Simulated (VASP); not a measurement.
Here is a VASP 6.6.1 calculation.

File INCAR:

```
PREC     = Accurate       # precision mode
ENCUT    = 600            # plane-wave cutoff, eV
EDIFF    = 1E-8           # SCF threshold, eV
ISMEAR   = 0              # smearing method
SIGMA    = 0.01           # smearing width, eV
LREAL    = F              # projectors in reciprocal space
LASPH    = T              # aspherical terms in the spheres
NELM     = 80             # most SCF steps
ALGO     = Normal         # electronic algorithm
ISIF     = 3              # what is computed and relaxed
LWAVE    = F              # write WAVECAR
LCHARG   = T              # write CHGCAR
GGA      = PS             # functional
IBRION   = 6              # ionic algorithm
NFREE    = 2            
POTIM    = 0.015          # step
NSW      = 1              # ionic steps
```

Contents of KPOINTS:

```
regular mesh
0
Gamma
  6 6 6
```

The input POSCAR:

```
CdSe
1.0
    0.0000000000      3.0702711986      3.0702711986
    3.0702711986      0.0000000000      3.0702711986
    3.0702711986      3.0702711986      0.0000000000
Cd Se
1 1
Direct
    0.0000000000      0.0000000000      0.0000000000
    0.2500000000      0.2500000000      0.2500000000
```

Potentials or basis: VASP PAW PBE potentials, release 64 (Cd, Se).

Run with:

```console
$ cat potpaw_PBE.64/Cd/POTCAR potpaw_PBE.64/Se/POTCAR > POTCAR
$ mpirun -np 1 vasp_std > vasp.out
```

Task: Estimate the elastic constants C11, C12, C44.

Result: 59, 40, 23 GPa.

Task: Predict the Voigt bulk modulus.

Result: 47 GPa.

Task: Predict the highest phonon frequency at Γ, LO-TO splitting left out.

Result: 160 cm⁻¹.

Phonon frequencies in cm⁻¹ (negative: imaginary):
```
              q point        frequencies
(0.000, 0.000, 0.000)  0 0 0 160 160 160
```

Note on the elastic constants: the cell is under a tension of 1.1 GPa (a pressure of −1.1 GPa), the mean of the first three numbers on the first "in kB" line of OUTCAR. VASP's IBRION = 6 tables leave the pressure out of the nine constants of the upper-left block (C11, C12, …, C33). This is a convention, and it matters only for a stressed cell: the moduli and the test of stability need the slopes of stress against strain, which include it. So 1.1 GPa was taken from those nine, and the others, such as C44, are unchanged. That makes C11 59 GPa in place of 60, and the Voigt bulk modulus 47 GPa in place of 48.

Caveat: the cell is under stress, which shifts elastic constants; the PAW data sets were made with another functional, which shifts forces and pressure a little.

Time and hardware: the PBEsol elastic-constant run behind this (2 atoms in its input) needed 3.6 min of wall time on one MPI rank of Intel Xeon 6975P-C (Granite Rapids). The host was shared with other jobs, which can slow a run.
